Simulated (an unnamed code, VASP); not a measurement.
InSb2: VASP beside the unnamed code

```
In Sb
1.0
     0.00000    3.45205    3.45205
     3.45205    0.00000    3.45205
     3.45205    3.45205    0.00000
In Sb
1 2
Cartesian
  0.0000 0.0000 0.0000
  1.7260 1.7260 1.7260
  5.1781 5.1781 5.1781
```

Change from the starting cell: species swapped into the In2Pt type (Fm-3m, No. 225).

Alike in both runs: task relaxation of cell and atoms; functional PBE; k mesh 4 × 4 × 4; occupations gaussian, width 0.1 eV; no spin polarisation.

|  | VASP | unnamed code |
| --- | --- | --- |
| version | VASP 6.6.1 | unnamed code |
| potentials or method | VASP PAW PBE potentials, release 64 (In_d, Sb), cutoff 600 eV | scalar-relativistic, plane waves, PAW |
| valence electrons in the cell | 23 | 43 |

```tsv
	VASP	unnamed code	unnamed code less VASP
gap on the k mesh at the Fermi level, each at its own relaxed structure (eV)	none	none	-
relaxed volume (Å³/atom)	31.68	31.63	-0.042
relaxed cell length with the largest relative difference (Å)	5.122	5.120	-0.0023
```

A gap of «none» marks a metal or a gap that the smearing closes. VASP's potentials hold 23 valence electrons a cell and the unnamed code's 43, so a difference there can come from the potentials and not from the codes.

The k mesh is coarse, so the values compare programs but aren't converged. Spin-orbit coupling is off throughout. Noted on VASP's run: the volume moved by over 15 %.

How long it took:

- unnamed code: 4.1 s of wall time on 1 thread of an Arm Neoverse V2, started by `dft run input.yaml --threads 1 --pin off --max-ram 2560MiB --backend cpu --events-out ev --progress --plain --runs-dir out`.

Each run was timed once on a host shared with other jobs, which can slow it. The unnamed code's time covers its whole relaxation, of 3 steps. The unnamed code was a development build. These times show the scale of the cost.
